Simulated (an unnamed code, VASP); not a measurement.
# H4C: VASP beside the unnamed code

The input INCAR:

```
ALGO = Normal
EDIFF = 1E-6
ENCUT = 600
GGA = PS
GGA_COMPAT = F
ISIF = 2
ISMEAR = 0
LASPH = T
LCHARG = F
LREAL = F
LWAVE = F
NBANDS = 12
NELM = 120
PREC = Accurate
SIGMA = 0.05
```

File KPOINTS:

```
k-points
0
Gamma
  6 6 6
```

The input POSCAR:

```
H4C
1.0
   -2.4789246809      2.4789246809      2.4789246809
    2.4789246809     -2.4789246809      2.4789246809
    2.4789246809      2.4789246809     -2.4789246809
H C
4 1
Direct
    0.0000000000      0.0000000000      0.7463128700
    0.7463128700      0.0000000000      0.0000000000
    0.0000000000      0.7463128700      0.0000000000
    0.2536871300      0.2536871300      0.2536871300
    0.0000000000     -0.0605101079     -0.0605101079
```

Input for the unnamed code:

```yaml
crystal:
  lattice:
    - [-2.4789246809, 2.4789246809, 2.4789246809]
    - [2.4789246809, -2.4789246809, 2.4789246809]
    - [2.4789246809, 2.4789246809, -2.4789246809]
  atoms:
    - { symbol: H, position: [0.0, 0.0, 0.74631287] }
    - { symbol: H, position: [0.74631287, 0.0, 0.0] }
    - { symbol: H, position: [0.0, 0.74631287, 0.0] }
    - { symbol: H, position: [0.25368713, 0.25368713, 0.25368713] }
    - { symbol: C, position: [0.0, -0.0605101079, -0.0605101079] }
basis:
  ecutwfc: 420
kpoints:
  mp_grid: { grid: [6, 6, 6] }
hamiltonian:
  xc: pbesol
scf:
  occupations: { method: gaussian, width: 0.05 }
output:
  forces: true
  stress: true
  eigenvalues: true
```

Alike in both runs: task single point; functional PBEsol; k mesh 6 × 6 × 6; occupations gaussian, width 0.05 eV; no spin polarisation.

|  | VASP | unnamed code |
| --- | --- | --- |
| version | VASP 6.6.1 | unnamed code |
| potentials or method | VASP PAW PBE potentials, release 64 (H, C), cutoff 600 eV | scalar-relativistic, plane waves, PAW |
| valence electrons in the cell | 8 | 8 |

|  | VASP | unnamed code | unnamed code less VASP |
| --- | --- | --- | --- |
| gap on the k mesh at the Fermi level (eV) | 5.61 | 5.61 | -0.001 |
| least direct gap on the mesh (eV) | 5.61 | 5.61 | -0.001 |
| pressure (GPa) | 4.8 | 4.9 | +0.09 |
| traceless stress, the component that is largest in VASP (GPa) | -18.84 | -18.89 | -0.054 |
| rms of the force components (eV/Å) | 4.346 | 4.358 | +0.0124 |

VASP's potentials were made for PBE, not for PBEsol. Atom by atom the forces differ by 0.013 eV/Å (rms over components).
